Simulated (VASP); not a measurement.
# ScTi2O2 (R-3m) in VASP: a series of runs

The runs below take ScTi2O2 through single point, with PBE.

Program: VASP 6.6.1. These are calculated values, not measurements. Logs are shortened: lines on timing, memory, paths and dates and some standing lists are left out, and cuts for length are marked.

### Step 1. The cell of the first run

Symmetry: R-3m, No. 166, trigonal system. The conventional cell has a = 3.049 Å, b = 3.049 Å, c = 22.230 Å, α = 90.00°, β = 90.00°, γ = 120.00°. Within 2.9 Å of Sc (site symmetry -3m) lie 6 O at 2.19 Å. Within 2.9 Å of Ti (site symmetry 3m) lie 3 O at 2.17 Å and 3 Ti at 2.87 Å. O (site symmetry 3m) has 3 Ti at 2.17 Å and 3 Sc at 2.19 Å within 2.9 Å.

### Step 2. Single point, PBE, collinear spin

Input file INCAR:

```
SYSTEM = ScTi2O2
PREC = Accurate
ENCUT = 520
EDIFF = 1E-7
ISMEAR = 0
SIGMA = 0.2
LREAL = .FALSE.
LASPH = .TRUE.
NELM = 150
ALGO = Normal
ISIF = 2
LWAVE = .FALSE.
LCHARG = .TRUE.
ISPIN = 2
MAGMOM = 0 1 1 0 0
LORBIT = 11
LMAXMIX = 4
GGA = PE
LELF = .TRUE.
LVHAR = .TRUE.
NBANDS = 36
```

Input file KPOINTS:

```
Automatic mesh
0
G
  6 6 6
  0 0 0
```

Input file POSCAR:

```
ScTi2O2
1.0
    1.5246763642      0.8802723110      7.4101561444
   -1.5246763642      0.8802723110      7.4101561444
    0.0000000000     -1.7605446170      7.4101561450
Sc Ti O
1 2 2
Direct
    0.0000000000      0.0000000000      0.0000000000
    0.7824157110      0.7824157110      0.7824157110
    0.2175842890      0.2175842890      0.2175842890
    0.3919114311      0.3919114311      0.3919114311
    0.6080885689      0.6080885689      0.6080885689
```

Potentials or basis: VASP PAW PBE potentials, release 64 (Sc_sv, Ti_sv, O).

Launch:

```sh
> cat potpaw_PBE.64/Sc_sv/POTCAR potpaw_PBE.64/Ti_sv/POTCAR potpaw_PBE.64/O/POTCAR > POTCAR
> mpirun -np 1 vasp_std > vasp.out
```

OUTCAR:

```text
SYSTEM = ScTi2O2
   PREC = Accurate
   ENCUT = 520
   EDIFF = 1E-7
   ISMEAR = 0
   LREAL = .FALSE.
   LASPH = .TRUE.
   NELM = 150
   ISIF = 2
   ISPIN = 2
   LORBIT = 11
   GGA = PE

 ion  position               nearest neighbor table
   1  0.000  0.000  0.000-   5 2.19   5 2.19   4 2.19   4 2.19   5 2.19   4 2.19   3 3.12   2 3.12
                             3 3.12   2 3.12   3 3.12   2 3.12
   2  0.782  0.782  0.782-   4 2.17   4 2.17   4 2.17   3 2.87   3 2.87   3 2.87   1 3.12   1 3.12
                             1 3.12
   3  0.218  0.218  0.218-   5 2.17   5 2.17   5 2.17   2 2.87   2 2.87   2 2.87   1 3.12   1 3.12
                             1 3.12
   4  0.392  0.392  0.392-   2 2.17   2 2.17   2 2.17   1 2.19   1 2.19   1 2.19
   5  0.608  0.608  0.608-   3 2.17   3 2.17   3 2.17   1 2.19   1 2.19   1 2.19

  LATTYP: Found a trigonal (rhomboedric) cell.
 ALAT       =     7.6164251090
 COS(alpha) =     0.9198537920

  Lattice vectors:

 A1 = (   1.5246763642,   0.8802723110,   7.4101561444)
 A2 = (  -1.5246763642,   0.8802723110,   7.4101561444)
 A3 = (   0.0000000000,  -1.7605446170,   7.4101561450)

Analysis of symmetry for initial positions (statically):
=====================================================================
 Subroutine PRICEL returns:
 Original cell was already a primitive cell.

 Routine SETGRP: Setting up the symmetry group for a
 trigonal (rhombohedral) supercell.

 Subroutine GETGRP returns: Found 12 space group operations
 (whereof 12 operations were pure point group operations)
 out of a pool of 12 trial point group operations.

The static configuration has the point symmetry D_3d.

Analysis of symmetry for dynamics (positions and initial velocities):
=====================================================================
 Subroutine PRICEL returns:
 Original cell was already a primitive cell.

 Routine SETGRP: Setting up the symmetry group for a
 trigonal (rhombohedral) supercell.

 Subroutine GETGRP returns: Found 12 space group operations
 (whereof 12 operations were pure point group operations)
 out of a pool of 12 trial point group operations.

The dynamic configuration has the point symmetry D_3d.

Analysis of structural, dynamic, and magnetic symmetry:
=====================================================================
 Subroutine PRICEL returns:
 Original cell was already a primitive cell.

 Routine SETGRP: Setting up the symmetry group for a
 trigonal (rhombohedral) supercell.

 Subroutine GETGRP returns: Found 12 space group operations
 (whereof 12 operations were pure point group operations)
 out of a pool of 12 trial point group operations.

The overall configuration has the point symmetry D_3d.

 Subroutine INISYM returns: Found 12 space group operations
 (whereof 12 operations are pure point group operations),
 and found     1 'primitive' translations

----------------------------------------------------------------------------------------

                                     Primitive cell

  volume of cell :      59.6724

  direct lattice vectors                    reciprocal lattice vectors
     1.524676364  0.880272311  7.410156144     0.327938448  0.189335351  0.044983308
    -1.524676364  0.880272311  7.410156144    -0.327938448  0.189335351  0.044983308
     0.000000000 -1.760544617  7.410156145     0.000000000 -0.378670702  0.044983308

  length of vectors
     7.616425109  7.616425109  7.616425109     0.381333186  0.381333186  0.381333186

  position of ions in fractional coordinates (direct lattice)
     0.000000000  0.000000000  0.000000000
     0.782415711  0.782415711  0.782415711
     0.217584289  0.217584289  0.217584289
     0.391911431  0.391911431  0.391911431
     0.608088569  0.608088569  0.608088569

  ion indices of the primitive-cell ions
   primitive index   ion index
                 1           1
                 2           2
                 3           3
                 4           4
                 5           5

----------------------------------------------------------------------------------------

 KPOINTS: Automatic mesh

Automatic generation of k-mesh.
 Grid dimensions read from file:
 generate k-points for:    6    6    6

 Generating k-lattice:

  Cartesian coordinates                     Fractional coordinates (reciprocal lattice)
     0.054656408  0.031555892  0.007497218     0.166666667  0.000000000  0.000000000
    -0.054656408  0.031555892  0.007497218     0.000000000  0.166666667  0.000000000
     0.000000000 -0.063111784  0.007497218     0.000000000  0.000000000  0.166666667

  Length of vectors
     0.063555531  0.063555531  0.063555531

  Shift w.r.t. Gamma in fractional coordinates (k-lattice)
     0.000000000  0.000000000  0.000000000

 Subroutine IBZKPT returns following result:
 ===========================================

 Found     32 irreducible k-points:

 Following reciprocal coordinates:
            Coordinates               Weight
  0.000000  0.000000  0.000000      1.000000
  0.166667  0.000000 -0.000000      6.000000
  0.333333  0.000000 -0.000000      6.000000
  0.500000  0.000000 -0.000000      3.000000
  0.166667  0.166667 -0.000000      6.000000
  0.333333  0.166667 -0.000000     12.000000
[... 16 lines left out ...]
  0.500000  0.500000  0.166667      6.000000
 -0.333333  0.500000  0.166667     12.000000
 [... further k-points ...]
   k-points           NKPTS =     32   k-points in BZ     NKDIM =     32   number of bands    NBANDS=     36
   number of dos      NEDOS =    301   number of ions     NIONS =      5
   total plane-waves  NPLWV = 216000
   dimension x,y,z NGX =    60 NGY =   60 NGZ =   60
   dimension x,y,z NGXF=   120 NGYF=  120 NGZF=  120
   ions per type =               1   2   2
   NGX,Y,Z   is equivalent  to a cutoff of  13.10, 13.10, 13.10 a.u.
   NGXF,Y,Z  is equivalent  to a cutoff of  26.19, 26.19, 26.19 a.u.
 SYSTEM =  ScTi2O2
   PREC   = accura    normal or accurate (medium, high low for compatibility)
   ISTART =      0    job   : 0-new  1-cont  2-samecut
   ICHARG =      2    charge: 1-file 2-atom 10-const
   ISPIN  =      2    spin polarized calculation?
   LNONCOLLINEAR =      F non collinear calculations
   LSORBIT =      F    spin-orbit coupling
   LASPH  =      T    aspherical Exc in radial PAW
   ENCUT  =  520.0 eV  38.22 Ry    6.18 a.u.  14.16 14.16 14.16*2*pi/ulx,y,z
   NELM   =    150;   NELMIN=  2; NELMDL= -5     # of ELM steps
   EDIFF  = 0.1E-06   stopping-criterion for ELM
   LREAL  =      F    real-space projection
   EDIFFG = 0.1E-05   stopping-criterion for IOM
   NSW    =      0    number of steps for IOM
   IBRION =     -1    ionic relax: 0-MD 1-quasi-New 2-CG
   NFREE  =      0    steps in history (QN), initial steepest desc. (CG)
   ISIF   =      2    stress and relaxation
   ISYM   =      2    0-nonsym 1-usesym 2-fastsym
   POTIM  = 0.5000    time-step for ionic-motion
   TEBEG  =    0.0;   TEEND  =   0.0 temperature during run
   PSTRESS=    0.0 pullay stress
   NELECT =      47.0000    total number of electrons
   NUPDOWN=      -1.0000    fix difference up-down
   EMIN   =  10.00;   EMAX   =-10.00  energy-range for DOS
   EFERMI =   0.00;   METHOD = LEGACY
   ISMEAR =     0;   SIGMA  =   0.20  broadening in eV -4-tet -1-fermi 0-gaus
   EFERMI_NEDOS =   21; number of points for ismear=-14 and -15
   IALGO  =     38    algorithm
   IMIX   =      4    mixing-type and parameters
     AMIX     =   0.40;   BMIX     =  1.00
     AMIX_MAG =   1.60;   BMIX_MAG =  1.00
  volume/ion in A,a.u.               =      11.93        80.54
  Fermi-wavevector in a.u.,A,eV,Ry     =   1.511877  2.857032 31.099800  2.285771
  Thomas-Fermi vector in A             =   2.621876
   LORBIT       =     11    0 simple, 1 ext, 2 COOP (PROOUT), +10 PAW based schemes
   GGA     = PE    functional components
   LHFCALC =     F    Hartree Fock is set to
   AEXX    =    0.0000 exact exchange contribution
   IVDW    =     0    specifies the selected vdW correction
   LEPSILON=     F    determine dielectric tensor
   LRPA    =     F    only Hartree local field effects (RPA)
 spin polarized calculation
 Gauss-broadening in eV      SIGMA  =   0.20
  energy-cutoff  :      520.00
  volume of cell :       59.67
 maximum number of plane-waves:      1624
 NGX is ok and might be reduce to    60

 number of electron      46.9999998 magnetization      -0.0034233

 number of electron      46.9999998 magnetization       0.0003483

 Free energy of the ion-electron system (eV)
  ---------------------------------------------------
  ext. energy  EPLUGINS =         0.00000000
  ---------------------------------------------------
  free energy    TOTEN  =       -42.97178062 eV

  energy without entropy =      -42.93045991  energy(sigma->0) =      -42.95112027

 E-fermi :   9.1264     XC(G=0): -12.0764

 val. band max:        9.0967412272   @ k =   0.5000   0.3333   0.1667
 cond. band min:       9.1929166672   @ k =  -0.3333   0.5000   0.3333
 fundamental gap:      0.0961754400
 Fermi energy:         9.1264038780

 spin component 1

 k-point     1 :       0.0000    0.0000    0.0000
  band No.  band energies     occupation
      1     -48.2081      1.00000
      2     -48.1409      1.00000
      3     -41.1495      1.00000
      4     -24.6528      1.00000
      5     -24.3422      1.00000
      6     -24.2815      1.00000
[... 27 lines left out ...]
     34      11.8754      0.00000
     35      12.1328      0.00000

 k-point     2 :       0.1667    0.0000   -0.0000
  band No.  band energies     occupation
      1     -48.1921      1.00000
      2     -48.1328      1.00000
      3     -41.1224      1.00000
      4     -24.6183      1.00000
      5     -24.4318      1.00000
      6     -24.3218      1.00000
[... 27 lines left out ...]
     34      11.5175      0.00000
     35      12.0099      0.00000
[... 796 lines left out ...]
     34      12.1846      0.00000
     35      13.2711      0.00000

 k-point    24 :      -0.3333    0.5000    0.1667
  band No.  band energies     occupation
      1     -48.1370      1.00000
      2     -48.1148      1.00000
      3     -41.0403      1.00000
      4     -24.6317      1.00000
      5     -24.6114      1.00000
      6     -24.4663      1.00000
[... 27 lines left out ...]
     34      12.7537      0.00000
     35      13.0641      0.00000

 [... further k-points ...]

 spin component 2

 k-point     1 :       0.0000    0.0000    0.0000
  band No.  band energies     occupation
      1     -48.2081      1.00000
      2     -48.1409      1.00000
      3     -41.1495      1.00000
      4     -24.6528      1.00000
      5     -24.3421      1.00000
      6     -24.2815      1.00000
[... 27 lines left out ...]
     34      11.8754      0.00000
     35      12.1329      0.00000

 k-point     2 :       0.1667    0.0000   -0.0000
  band No.  band energies     occupation
      1     -48.1920      1.00000
      2     -48.1327      1.00000
      3     -41.1224      1.00000
      4     -24.6182      1.00000
      5     -24.4317      1.00000
      6     -24.3218      1.00000
[... 27 lines left out ...]
     34      11.5175      0.00000
     35      12.0099      0.00000
[... 796 lines left out ...]
     34      12.1847      0.00000
     35      13.2711      0.00000

 k-point    24 :      -0.3333    0.5000    0.1667
  band No.  band energies     occupation
      1     -48.1370      1.00000
      2     -48.1148      1.00000
      3     -41.0403      1.00000
      4     -24.6317      1.00000
      5     -24.6113      1.00000
      6     -24.4663      1.00000
[... 27 lines left out ...]
     34      12.7538      0.00000
     35      13.0641      0.00000

 [... further k-points ...]

 [bands above 35 left out]

------------------------ aborting loop because EDIFF is reached ----------------------------------------

  FORCE on cell =-STRESS in cart. coord.  units (eV):
  Direction    XX          YY          ZZ          XY          YZ          ZX
  --------------------------------------------------------------------------------------
  -------------------------------------------------------------------------------------
  Total        0.1384701      0.1384701      0.1465382      0.0000000      0.0000000      0.0000000
  in kB        3.7178623      3.7178623      3.9344859      0.0000000      0.0000000      0.0000000
  external PRESSURE =       3.7900702 kB  Pullay stress =       0.0000000 kB

 VOLUME and BASIS-vectors are now :
 -----------------------------------------------------------------------------
  energy-cutoff  :      520.00
  volume of cell :       59.67
      direct lattice vectors                 reciprocal lattice vectors
     1.524676364  0.880272311  7.410156144     0.327938448  0.189335351  0.044983308
    -1.524676364  0.880272311  7.410156144    -0.327938448  0.189335351  0.044983308
     0.000000000 -1.760544617  7.410156145     0.000000000 -0.378670702  0.044983308

 POSITION                                       TOTAL-FORCE (eV/Angst)
 -----------------------------------------------------------------------------------
      0.00000      0.00000      0.00000         0.000000     -0.000000      0.000000
      0.00000      0.00000     17.39347         0.000000      0.000000      0.048810
      0.00000      0.00000      4.83700         0.000000     -0.000000     -0.048810
      0.00000      0.00000      8.71237         0.000000      0.000000      0.013972
      0.00000      0.00000     13.51809         0.000000     -0.000000     -0.013972
 -----------------------------------------------------------------------------------
    total drift:                                0.000000      0.000000     -0.000000

  FREE ENERGIE OF THE ION-ELECTRON SYSTEM (eV)
  ---------------------------------------------------
  free  energy   TOTEN  =       -42.9717806223 eV

  energy  without entropy=      -42.9304599122  energy(sigma->0) =      -42.95112027

 total charge

# of ion       s       p       d       tot
------------------------------------------
    1        2.177   6.204   1.331   9.712
    2        2.189   6.143   1.891  10.223
    3        2.189   6.143   1.891  10.223
    4        1.555   3.493   0.000   5.048
    5        1.555   3.493   0.000   5.048
--------------------------------------------------
tot          9.665  25.476   5.113  40.254

 magnetization (x)

# of ion       s       p       d       tot
------------------------------------------
    1        0.000   0.000   0.000   0.000
    2        0.000   0.000   0.000   0.000
    3        0.000   0.000   0.000   0.000
    4       -0.000  -0.000   0.000  -0.000
    5       -0.000  -0.000   0.000  -0.000
--------------------------------------------------
tot          0.000  -0.000   0.000   0.000
```

Run time: 6.7 min. Hardware: 1 thread of Intel Xeon 6975P-C (Granite Rapids), shared host; peak memory 0.69 GiB.

What came out:

- Free energy: -42.9718 eV
- Pressure: 0.4 GPa
- Largest force: 0.049 eV/Å
- Net moment: 0.00 μB per cell
- Valence electrons inside the program's atomic spheres: Sc 9.71; Ti 10.22; O 5.05

Forces in eV/Å, atoms in the order of the input:
```
Sc   0.000  0.000  0.000
Ti   0.000  0.000  0.049
Ti   0.000  0.000 -0.049
O    0.000  0.000  0.014
O    0.000  0.000 -0.014
```

Levels at points of the mesh, in eV from the Fermi level:
Spin up:
```
           k point  band 21  band 22  band 23  band 24  band 25  band 26
(0.00, 0.00, 0.00)    -3.15    -0.76     0.08     0.47     0.47     0.50
(0.50, 0.00, 0.00)    -2.02    -1.52    -1.12    -0.71     1.10     1.39
(0.50, 0.50, 0.00)    -2.53    -1.28    -0.87    -0.06     0.57     1.25
(0.50, 0.50, 0.50)    -2.46    -1.21     0.08     0.08     0.51     0.83
```
Spin down:
| k point | band 19 | band 20 | band 21 | band 22 | band 23 | band 24 | band 25 | band 26 | band 27 | band 28 |
| --- | --- | --- | --- | --- | --- | --- | --- | --- | --- | --- |
| (0.00, 0.00, 0.00) | -5.71 | -5.71 | -3.15 | -0.76 | 0.08 | 0.47 | 0.47 | 0.50 | 0.50 | 0.91 |
| (0.50, 0.00, 0.00) | -6.55 | -6.10 | -2.02 | -1.52 | -1.12 | -0.71 | 1.10 | 1.39 | 2.35 | 2.39 |
| (0.50, 0.50, 0.00) | -6.52 | -6.14 | -2.53 | -1.28 | -0.87 | -0.06 | 0.57 | 1.25 | 2.39 | 2.44 |
| (0.50, 0.50, 0.50) | -5.74 | -5.74 | -2.46 | -1.21 | 0.08 | 0.08 | 0.51 | 0.83 | 1.20 | 1.20 |

Caveat: the k points lie up to 0.40 Å⁻¹ apart.

### Step 3. Single point, PBE

Input file INCAR:

```
  ALGO = Normal
  EDIFF = 1E-6
  ENCUT = 520
  GGA = PE
  ISIF = 2
  ISMEAR = 0
  LASPH = T
  LCHARG = F
  LREAL = F
  LWAVE = F
  NBANDS = 32
  NELM = 100
  PREC = Accurate
  SIGMA = 0.1
```

Input file KPOINTS:

```
k-points
0
Gamma
  12 12 12
```

Input file POSCAR:

```
ScTi2O2
1.0
    1.5240467127      0.8799087798      7.4094119927
   -1.5240467127      0.8799087798      7.4094119927
    0.0000000000     -1.7598175596      7.4094119927
Sc Ti O
1 2 2
Direct
    0.0000000000      0.0000000000      0.0000000000
    0.7825095450      0.7825095450      0.7825095450
    0.2174904550      0.2174904550      0.2174904550
    0.3917131298      0.3917131298      0.3917131298
    0.6082868702      0.6082868702      0.6082868702
```

Potentials or basis: VASP PAW PBE potentials, release 64 (Sc_sv, Ti_sv, O).

Launch:

```sh
> cat potpaw_PBE.64/Sc_sv/POTCAR potpaw_PBE.64/Ti_sv/POTCAR potpaw_PBE.64/O/POTCAR > POTCAR
> mpirun -np 1 vasp_std > vasp.out
```

Run time: 15 min. Hardware: 1 thread of Intel Xeon 6975P-C (Granite Rapids), shared host; peak memory 0.71 GiB.

It converged, with:

- Free energy: -42.9421 eV
- Pressure: 0.6 GPa
- Largest force: 0.043 eV/Å
- Band gap on the k mesh: zero (an odd number of electrons rules out a gap without spin polarisation)

Forces on the atoms (eV/Å):
```
Sc   0.000  0.000  0.000
Ti   0.000  0.000  0.040
Ti   0.000  0.000 -0.040
O    0.000  0.000  0.043
O    0.000  0.000 -0.043
```

Levels at points of the mesh, in eV from the Fermi level:
```
           k point  band 20  band 21  band 22  band 23  band 24  band 25  band 26  band 27  band 28  band 29
(0.00, 0.00, 0.00)    -5.73    -3.18    -0.81     0.05     0.44     0.44     0.48     0.48     0.88     0.88
(0.50, 0.00, 0.00)    -6.13    -2.05    -1.55    -1.14    -0.73     1.07     1.36     2.34     2.37     2.43
(0.50, 0.50, 0.00)    -6.17    -2.56    -1.30    -0.90    -0.07     0.53     1.22     2.38     2.42     2.52
(0.50, 0.50, 0.50)    -5.77    -2.49    -1.25     0.06     0.06     0.48     0.80     1.18     1.18     1.46
```

The gap in the log of VASP goes by the Fermi energy; the results here count the filled bands.